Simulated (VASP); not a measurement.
# Te2Pd in VASP: notebook, part 2 of 2

VASP 6.6.1.

## Step 3: Single point, PBEsol

Input file INCAR:

```
SYSTEM = Te2Pd
  ALGO = Normal
  DIPOL = 0.5 0.5 0.294
  EDIFF = 1E-6
  ENCUT = 400
  GGA = PS
  GGA_COMPAT = .FALSE.
  IDIPOL = 3
  ISIF = 2
  ISMEAR = 0
  LASPH = .TRUE.
  LCHARG = .TRUE.
  LDIPOL = .TRUE.
  LELF = .TRUE.
  LREAL = .FALSE.
  LVACPOTAV = .TRUE.
  LVHAR = .TRUE.
  LWAVE = .FALSE.
  NBANDS = 18
  NELM = 120
  NELMDL = -8
  PREC = Accurate
  SIGMA = 0.01
```

Input file KPOINTS:

```
k-points
0
G
  6 6 1
  0 0 0
```

Input file POSCAR:

```
Te2Pd
1.0
    3.9875892173      0.0000000000      0.0000000000
   -1.9937946086      3.4533535621      0.0000000000
    0.0000000000      0.0000000000     30.6184551592
Pd Te
1 2
Direct
    0.0000000000      0.0000000000      0.2939403687
    0.3333333333      0.6666666667      0.3393655957
    0.6666666667      0.3333333333      0.2485151418
```

Potentials or basis: VASP PAW PBE potentials, release 64 (Pd, Te).

The run is started by

```console
> cat potpaw_PBE.64/Pd/POTCAR potpaw_PBE.64/Te/POTCAR > POTCAR
> mpirun -np 1 vasp_std > vasp.out
```

OUTCAR:

```text
SYSTEM = Te2Pd
   EDIFF = 1E-6
   ENCUT = 400
   GGA = PS
   ISIF = 2
   ISMEAR = 0
   LASPH = .TRUE.
   LREAL = .FALSE.
   NELM = 120
   NELMDL = -8
   PREC = Accurate

 ion  position               nearest neighbor table
   1  0.000  0.000  0.294-   3 2.69   3 2.69   3 2.69   2 2.69   2 2.69   2 2.69
   2  0.333  0.667  0.339-   1 2.69   1 2.69   1 2.69   3 3.61   3 3.61   3 3.61
   3  0.667  0.333  0.249-   1 2.69   1 2.69   1 2.69   2 3.61   2 3.61   2 3.61

  LATTYP: Found a hexagonal cell.
 ALAT       =     3.9875892173
 C/A-ratio  =     7.6784376451

  Lattice vectors:

 A1 = (   3.9875892173,   0.0000000000,   0.0000000000)
 A2 = (  -1.9937946086,   3.4533535621,   0.0000000000)
 A3 = (   0.0000000000,   0.0000000000,  30.6184551592)

Analysis of symmetry for initial positions (statically):
=====================================================================
 Subroutine PRICEL returns:
 Original cell was already a primitive cell.

 Routine SETGRP: Setting up the symmetry group for a
 hexagonal supercell.

 Subroutine GETGRP returns: Found 12 space group operations
 (whereof  6 operations were pure point group operations)
 out of a pool of 24 trial point group operations.

The static configuration has the point symmetry C_3v.
 The point group associated with its full space group is D_3d.

Analysis of symmetry for dynamics (positions and initial velocities):
=====================================================================
 Subroutine PRICEL returns:
 Original cell was already a primitive cell.

 Routine SETGRP: Setting up the symmetry group for a
 hexagonal supercell.

 Subroutine GETGRP returns: Found 12 space group operations
 (whereof  6 operations were pure point group operations)
 out of a pool of 24 trial point group operations.

The dynamic configuration has the point symmetry C_3v.
 The point group associated with its full space group is D_3d.

 Subroutine INISYM returns: Found 12 space group operations
 (whereof  6 operations are pure point group operations),
 and found     1 'primitive' translations

----------------------------------------------------------------------------------------

                                     Primitive cell

  volume of cell :     421.6331

  direct lattice vectors                    reciprocal lattice vectors
     3.987589217  0.000000000  0.000000000     0.250778088  0.144786797  0.000000000
    -1.993794609  3.453353562  0.000000000     0.000000000  0.289573593  0.000000000
     0.000000000  0.000000000 30.618455159     0.000000000  0.000000000  0.032660041

  length of vectors
     3.987589217  3.987589217 30.618455159     0.289573593  0.289573593  0.032660041

  position of ions in fractional coordinates (direct lattice)
     0.000000000  0.000000000  0.293940369
     0.333333333  0.666666667  0.339365596
     0.666666667  0.333333333  0.248515142

  ion indices of the primitive-cell ions
   primitive index   ion index
                 1           1
                 2           2
                 3           3

----------------------------------------------------------------------------------------

[... 25 lines left out ...]
            Coordinates               Weight
  0.000000  0.000000  0.000000      1.000000
  0.166667 -0.000000  0.000000      6.000000
  0.333333 -0.000000  0.000000      6.000000
  0.500000  0.000000  0.000000      3.000000
  0.166667  0.166667  0.000000      6.000000
  0.333333  0.166667  0.000000     12.000000
  0.333333  0.333333  0.000000      2.000000
   k-points           NKPTS =      7   k-points in BZ     NKDIM =      7   number of bands    NBANDS=     18
   number of dos      NEDOS =    301   number of ions     NIONS =      3
   total plane-waves  NPLWV = 156800
   dimension x,y,z NGX =    28 NGY =   28 NGZ =  200
   dimension x,y,z NGXF=    56 NGYF=   56 NGZF=  400
   ions per type =               1   2
   NGX,Y,Z   is equivalent  to a cutoff of  11.67, 11.67, 10.86 a.u.
   NGXF,Y,Z  is equivalent  to a cutoff of  23.35, 23.35, 21.72 a.u.
 SYSTEM =  Te2Pd
   PREC   = accura    normal or accurate (medium, high low for compatibility)
   ISTART =      0    job   : 0-new  1-cont  2-samecut
   ICHARG =      2    charge: 1-file 2-atom 10-const
   ISPIN  =      1    spin polarized calculation?
   LNONCOLLINEAR =      F non collinear calculations
   LSORBIT =      F    spin-orbit coupling
   LASPH  =      T    aspherical Exc in radial PAW
   ENCUT  =  400.0 eV  29.40 Ry    5.42 a.u.   6.50  6.50 49.93*2*pi/ulx,y,z
   NELM   =    120;   NELMIN=  2; NELMDL= -8     # of ELM steps
   EDIFF  = 0.1E-05   stopping-criterion for ELM
   LREAL  =      F    real-space projection
   EDIFFG = 0.1E-04   stopping-criterion for IOM
   NSW    =      0    number of steps for IOM
   IBRION =     -1    ionic relax: 0-MD 1-quasi-New 2-CG
   NFREE  =      0    steps in history (QN), initial steepest desc. (CG)
   ISIF   =      2    stress and relaxation
   ISYM   =      2    0-nonsym 1-usesym 2-fastsym
   POTIM  = 0.5000    time-step for ionic-motion
   TEBEG  =    0.0;   TEEND  =   0.0 temperature during run
   PSTRESS=    0.0 pullay stress
   NELECT =      22.0000    total number of electrons
   NUPDOWN=      -1.0000    fix difference up-down
   EMIN   =  10.00;   EMAX   =-10.00  energy-range for DOS
   EFERMI =   0.00;   METHOD = LEGACY
   ISMEAR =     0;   SIGMA  =   0.01  broadening in eV -4-tet -1-fermi 0-gaus
   EFERMI_NEDOS =   21; number of points for ismear=-14 and -15
   IALGO  =     38    algorithm
   IMIX   =      4    mixing-type and parameters
     AMIX     =   0.40;   BMIX     =  1.00
     AMIX_MAG =   1.60;   BMIX_MAG =  1.00
  volume/ion in A,a.u.               =     140.54       948.44
  Fermi-wavevector in a.u.,A,eV,Ry     =   0.611746  1.156031  5.091744  0.374233
  Thomas-Fermi vector in A             =   1.667782
   LORBIT       =      0    0 simple, 1 ext, 2 COOP (PROOUT), +10 PAW based schemes
   GGA     = PS    functional components
   LHFCALC =     F    Hartree Fock is set to
   AEXX    =    0.0000 exact exchange contribution
   IVDW    =     0    specifies the selected vdW correction
   LEPSILON=     F    determine dielectric tensor
   LRPA    =     F    only Hartree local field effects (RPA)
 non-spin polarized calculation
 Gauss-broadening in eV      SIGMA  =   0.01
  energy-cutoff  :      400.00
  volume of cell :      421.63
 maximum number of plane-waves:      7791
 NGX is ok and might be reduce to    28
   NGX = 13   NGY = 13   NGZ = 99

 dipolmoment           0.000000      0.000000     -0.000007 electrons x Angstroem

 number of electron      22.0000007 magnetization

 dipolmoment           0.000000      0.000000      0.000006 electrons x Angstroem

 Free energy of the ion-electron system (eV)
  ---------------------------------------------------
  ext. energy  EPLUGINS =         0.00000000
  ---------------------------------------------------
  free energy    TOTEN  =       -13.61395943 eV

  energy without entropy =      -13.61395943  energy(sigma->0) =      -13.61395943

 E-fermi :  -2.3767     XC(G=0):  -2.3237

 val. band max:       -2.4225825690   @ k =   0.0000   0.0000   0.0000
 cond. band min:      -2.0013598688   @ k =   0.1667  -0.0000   0.0000
 fundamental gap:      0.4212227002
 Fermi energy:        -2.3766987984

 k-point     1 :       0.0000    0.0000    0.0000
  band No.  band energies     occupation
      1     -15.1552      2.00000
      2     -13.4427      2.00000
      3      -7.4694      2.00000
      4      -7.4457      2.00000
      5      -7.4457      2.00000
      6      -5.9951      2.00000
[... 124 lines left out ...]
      5      -7.3255      2.00000
      6      -6.2959      2.00000
[... 10 lines left out ...]
     17       4.6871      0.00000
     18       5.2414      0.00000

------------------------ aborting loop because EDIFF is reached ----------------------------------------

  FORCE on cell =-STRESS in cart. coord.  units (eV):
  Direction    XX          YY          ZZ          XY          YZ          ZX
  --------------------------------------------------------------------------------------
  -------------------------------------------------------------------------------------
  Total       -1.0962353     -1.0962353     -1.0462707     -0.0000000      0.0000000     -0.0000000
  in kB       -4.1656199     -4.1656199     -3.9757579     -0.0000000      0.0000000     -0.0000000
  external PRESSURE =      -4.1023325 kB  Pullay stress =       0.0000000 kB

 VOLUME and BASIS-vectors are now :
 -----------------------------------------------------------------------------
  energy-cutoff  :      400.00
  volume of cell :      421.63
      direct lattice vectors                 reciprocal lattice vectors
     3.987589217  0.000000000  0.000000000     0.250778088  0.144786797  0.000000000
    -1.993794609  3.453353562  0.000000000     0.000000000  0.289573593  0.000000000
     0.000000000  0.000000000 30.618455159     0.000000000  0.000000000  0.032660041

 POSITION                                       TOTAL-FORCE (eV/Angst)
 -----------------------------------------------------------------------------------
      0.00000      0.00000      9.00000         0.000000     -0.000000      0.000000
     -0.00000      2.30224     10.39085         0.000000     -0.000000     -0.356918
      1.99379      1.15112      7.60915        -0.000000      0.000000      0.356918
 -----------------------------------------------------------------------------------
    total drift:                                0.000000      0.000000      0.000095

  FREE ENERGIE OF THE ION-ELECTRON SYSTEM (eV)
  ---------------------------------------------------
  free  energy   TOTEN  =       -13.6139594258 eV

  energy  without entropy=      -13.6139594258  energy(sigma->0) =      -13.61395943

 vacuum level on the upper side and lower side of the slab         2.200         2.200
```

stdout:

```text
POSCAR found type information on POSCAR PdTe
 POSCAR found :  2 types and       3 ions
 scaLAPACK will be used
 -----------------------------------------------------------------------------
[... 23 lines left out ...]
|     Did not find any points to average over, which means that no vacuum     |
|     field-free region was found. Please increase the size of  your cell     |
|     in the dimension of the dipole correction to obtain accurate            |
|     workfunction values.                                                    |
|                                                                             |
 -----------------------------------------------------------------------------
```

Run time: 3.6 min. Hardware: 1 thread of Intel Xeon (Emerald Rapids), shared host; peak memory 0.39 GiB.

Results:

```
Free energy            : -13.6140 eV
Largest force          : 0.357 eV/Å
Band gap on the k mesh : 0.42 eV (least direct gap 0.82 eV)
```

Forces in eV/Å, atoms in the order of the input:
```
Pd   0.000  0.000  0.000
Te   0.000  0.000 -0.357
Te   0.000  0.000  0.357
```

Caveat: the PAW data sets were made with another functional, which shifts forces and pressure a little; spin-orbit coupling is left out, which moves the levels of the heavy elements.
